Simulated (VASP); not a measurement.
Input of a VASP 6.6.1 run:

File INCAR:

```
  ALGO = Normal
  EDIFF = 1E-6
  ENCUT = 520
  GGA = PE
  ISIF = 2
  ISMEAR = 0
  LASPH = True
  LCHARG = False
  LREAL = False
  LWAVE = False
  NBANDS = 17
  NELM = 100
  PREC = Accurate
  SIGMA = 0.01
```

Contents of KPOINTS:

```
k-points
0
Gamma
  1 1 1
```

File POSCAR:

```
TlHO
1.0
    9.7300000000      0.0000000000      0.0000000000
    0.0000000000      9.0000000000      0.0000000000
    0.0000000000      0.0000000000     11.7400000000
Tl O H
1 1 1
Direct
    0.4971120200      0.5000000000      0.3833049400
    0.4624871500      0.5000000000      0.5628458300
    0.5371212700      0.5000000000      0.6168543400
```

Potentials or basis: VASP PAW PBE potentials, release 64 (Tl_d, O, H).

The run is started by

```console
$ cat potpaw_PBE.64/Tl_d/POTCAR potpaw_PBE.64/O/POTCAR potpaw_PBE.64/H/POTCAR > POTCAR
$ mpirun -np 1 vasp_gam > vasp.out
```

Problem. What does it give for the largest force?

Solution. 0.436 eV/Å.

Problem. Predict the gap between the frontier levels.

Solution. 3.59 eV.

Forces in eV/Å, atoms in the order of the input:
```
Tl   0.057  0.000 -0.361
O   -0.378  0.000  0.066
H    0.321  0.000  0.295
```

Caveat: spin-orbit coupling is left out, which moves the levels of the heavy elements.

Run time: the PBE single point behind this (3 atoms in its input) needed 34 s on one MPI rank of AMD EPYC 9R45 (Zen 5). The host was shared, so the time is rough.
